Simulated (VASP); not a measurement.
A run of VASP 6.6.1 is set up as follows.

POSCAR

```
CdSe
1.0
    0.0000000000      3.0702712000      3.0702712000
    3.0702712000      0.0000000000      3.0702712000
    3.0702712000      3.0702712000      0.0000000000
Cd Se
1 1
Direct
    0.0000000000      0.0000000000      0.0000000000
    0.7500000000      0.7500000000      0.7500000000
```

Contents of INCAR.step1:

```
SYSTEM = CdSe
PREC = Accurate ; ENCUT = 400
EDIFF = 1E-5 ; ISMEAR = 0
SIGMA = 0.1 ; LREAL = .FALSE.
LASPH = .TRUE. ; NELM = 120
ALGO = Normal ; ISIF = 2
LWAVE = .TRUE. ; LCHARG = .FALSE.
GGA = PE ; NBANDS = 16
GGA_COMPAT = .FALSE.
```

File INCAR.step2:

```
SYSTEM = CdSe
PREC = Accurate ; ENCUT = 400
EDIFF = 1E-6 ; ISMEAR = 0
SIGMA = 0.1 ; LREAL = .FALSE.
LASPH = .TRUE. ; NELM = 120
ALGO = Normal ; ISIF = 2
LWAVE = .FALSE. ; LCHARG = .FALSE.
GGA = PE ; LHFCALC = .TRUE.
AEXX = 0.25 ; PRECFOCK = Normal
ISTART = 1 ; NBANDS = 16
GGA_COMPAT = .FALSE.
```

File KPOINTS:

```
Automatic mesh
0
G
  3 3 3
  0 0 0
```

Potentials or basis: VASP PAW PBE potentials, release 64 (Cd, Se).

Run with:

```bash
$ cat potpaw_PBE.64/Cd/POTCAR potpaw_PBE.64/Se/POTCAR > POTCAR
$ cp INCAR.step1 INCAR
$ mpirun -np 1 vasp_std > vasp.out
$ cp INCAR.step2 INCAR
$ mpirun -np 1 vasp_std > vasp.out
```

(1) Estimate the pressure.

(2) What does it give for the band gap on the k mesh?

Answers

(1) 0.2 GPa.

(2) 2.27 eV.

Caveat: the k points lie up to 0.59 Å⁻¹ apart; the PAW data sets were made with another functional, which shifts forces and pressure a little.

Run time: the PBE0 single point behind this (2 atoms in its input) needed 74 s (wall time) on one MPI rank of Intel Xeon (Emerald Rapids). The host was shared with other jobs, which can slow a run.
